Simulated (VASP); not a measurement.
Set up this calculation in VASP 6.6.1, as the native input.

```
Task                   : relaxation of cell and atoms
Functional             : PBEsol
Potentials or basis    : VASP PAW PBE potentials, release 64 (Ir)
Cutoff                 : 500 eV
k mesh                 : 16 × 16 × 16
Occupations            : fermi-dirac, width 0.05 eV
Spin                   : no spin polarisation
Target pressure        : 72 GPa
Dipole correction      : no
Further INCAR settings : ALGO = Normal; EDIFF = 1e-07; IBRION = 2; EDIFFG = -0.005; NSW = 60; ISIF = 3
```

The structure of Ir lies in POSCAR:

```
Ir
1.0
    2.3537019246      0.0000000000      0.0000000000
    0.0000000000      2.3537019246      0.0000000000
    0.0000000000      0.0000000000      2.3537019246
Ir
1
Direct
    0.0000000000      0.0000000000      0.0000000000
```

This isn't the form of Ir at room conditions, which is fcc.

These files were run (other wordings do the same):

INCAR

```
PREC = Accurate
ENCUT = 500
EDIFF = 1E-7
ISMEAR = -1
SIGMA = 0.05
LREAL = False
LASPH = True
NELM = 120
ALGO = Normal
ISIF = 3
LWAVE = False
LCHARG = False
GGA = PS
IBRION = 2
NSW = 60
EDIFFG = -0.005
PSTRESS = 720.0
GGA_COMPAT = False
NELMIN = 4
```

KPOINTS

```
Automatic mesh
0
Gamma
  16 16 16
```

Potentials or basis: VASP PAW PBE potentials, release 64 (Ir).

The run is started by

```bash
$ cat potpaw_PBE.64/Ir/POTCAR > POTCAR
$ mpirun -np 1 vasp_std > vasp.out
```

It gave:

| Item | Value |
| --- | --- |
| Relaxed volume | 13.85 Å³/atom |
| Relaxed cell | a = 2.401 Å, b = 2.401 Å, c = 2.401 Å, α = 90.00°, β = 90.00°, γ = 90.00° |
| Space group after relaxing (to 0.1 Å) | Pm-3m (No. 221) |
| Energy change on relaxing (the run minimises the enthalpy) | -460.1 meV/atom |
| Ionic steps | 18 |
| Pressure after relaxing | 72.0 GPa |
| Band gap on the k mesh | zero (an odd number of electrons rules out a gap without spin polarisation) |

Caveat: the cell is relaxed towards a set pressure, so the run minimises the enthalpy, not the energy; the PAW data sets were made with another functional, which shifts forces and pressure a little; spin-orbit coupling is left out, which moves the levels of the heavy elements.

It took 2.1 min on 1 thread of Intel Xeon 8481C (shared host), peak memory 0.14 GiB.
